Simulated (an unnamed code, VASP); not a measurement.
## Two plane-wave programs on RbY2S2

```
Rb Y S
1.0
     4.79153    0.00000    0.00000
     0.00000    4.79153    0.00000
     0.00000    0.00000    6.78370
Rb Y S
1 2 2
Cartesian
  2.3958 2.3958 2.5055
  2.3958 0.0000 6.0263
  0.0000 2.3958 6.0263
  2.3958 0.0000 1.4195
  0.0000 2.3958 1.4195
```

Alike in both runs: task relaxation of cell and atoms; functional PBE; k mesh 4 × 4 × 4; occupations gaussian, width 0.1 eV; no spin polarisation.

|  | VASP | unnamed code |
| --- | --- | --- |
| version | VASP 6.6.1 | unnamed code |
| potentials or method | VASP PAW PBE potentials, release 64 (Rb_sv, Y_sv, S) | scalar-relativistic, plane waves, PAW |
| plane-wave cutoff (eV) | 600 | 420 |
| valence electrons in the cell | 43 | 43 |

```tsv
	VASP	unnamed code	unnamed code less VASP
gap on the k mesh at the Fermi level, each at its own relaxed structure (eV)	none	none	-
relaxed volume (Å³/atom)	43.65	43.83	+0.184
relaxed length of the cell vector where the two differ most in proportion (Å)	6.520	6.532	+0.0125
```

A gap of «none» marks a metal or a gap that the smearing closes.

Noted on VASP's run: the volume moved by over 15 %.

Time and hardware:

- unnamed code: 208 s of wall time on 1 thread of an Arm Neoverse V1, started by `dft run input.yaml --threads 1 --pin off --max-ram 2560MiB --backend cpu --events-out ev --progress --plain --runs-dir out`.

Each time is that of a single run on a shared host, so it is rough. The unnamed code's time covers its whole relaxation, of 23 steps. The unnamed code was a development build.
